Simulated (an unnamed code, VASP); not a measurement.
**HfSnO4: VASP beside the unnamed code**

```
CELL_PARAMETERS angstrom
3.42522 -3.45351 0.00197
3.42790 3.45613 0.00133
0.00307 -0.00057 6.45843
ATOMIC_POSITIONS crystal
Hf 0.50001 0.50001 0.25005
Hf 0.50000 0.49998 0.75004
Sn 0.99999 0.00001 0.49997
Sn 0.00002 0.99997 0.99997
O 0.69476 0.69409 0.99988
O 0.69477 0.69409 0.49989
O 0.80529 0.19397 0.25000
O 0.80529 0.19398 0.75000
O 0.19470 0.80598 0.24997
O 0.19474 0.80602 0.74996
O 0.30519 0.30597 0.50012
O 0.30522 0.30594 0.00015
```

Change from the starting cell: cell x2, atoms moved at random (sigma 0.05 Å) and cell strained at random (1.5 %), then relaxed without symmetry.

Alike in both runs: functional PBE; k mesh 4 × 4 × 2; occupations gaussian, width 0.1 eV; no spin polarisation.

The unnamed code relaxed the structure, and its values are those at the end. VASP's run is a single point on that final structure, the one shown.

|  | VASP | unnamed code |
| --- | --- | --- |
| version | VASP 6.6.1 | unnamed code |
| potentials or method | VASP PAW PBE potentials, release 64 (Hf_pv, Sn_d, O), cutoff 520 eV | scalar-relativistic, plane waves, PAW |
| valence electrons in the cell | 96 | 128 |

The unnamed code gave:

* gap on the k mesh at the Fermi level (eV): 2.16
* least direct gap on the mesh (eV): 2.16
* pressure (GPa): 0.0
* rms of the force components (eV/Å): 0.005

Task: Estimate VASP's values.

Result: gap on the k mesh at the Fermi level (eV): 2.14; least direct gap on the mesh (eV): 2.14; pressure (GPa): -1.1; rms of the force components (eV/Å): 0.102.

VASP's potentials hold 96 valence electrons a cell and the unnamed code's 128, so a difference there can come from the potentials and not from the codes.

The k mesh is coarse, so the values compare programs but aren't converged. Neither program's run includes spin-orbit coupling.

Time and hardware:

- unnamed code: 65 s of wall time on 1 thread of an Intel Xeon 6975P-C (Granite Rapids), started by `dft run input.yaml --threads 1 --pin off --max-ram 2560MiB --backend cpu --events-out ev --progress --plain --runs-dir out`.

Each run was timed once on a host shared with other jobs, which can slow it. The unnamed code's time covers its whole relaxation, of 5 steps. The unnamed code was a development build.
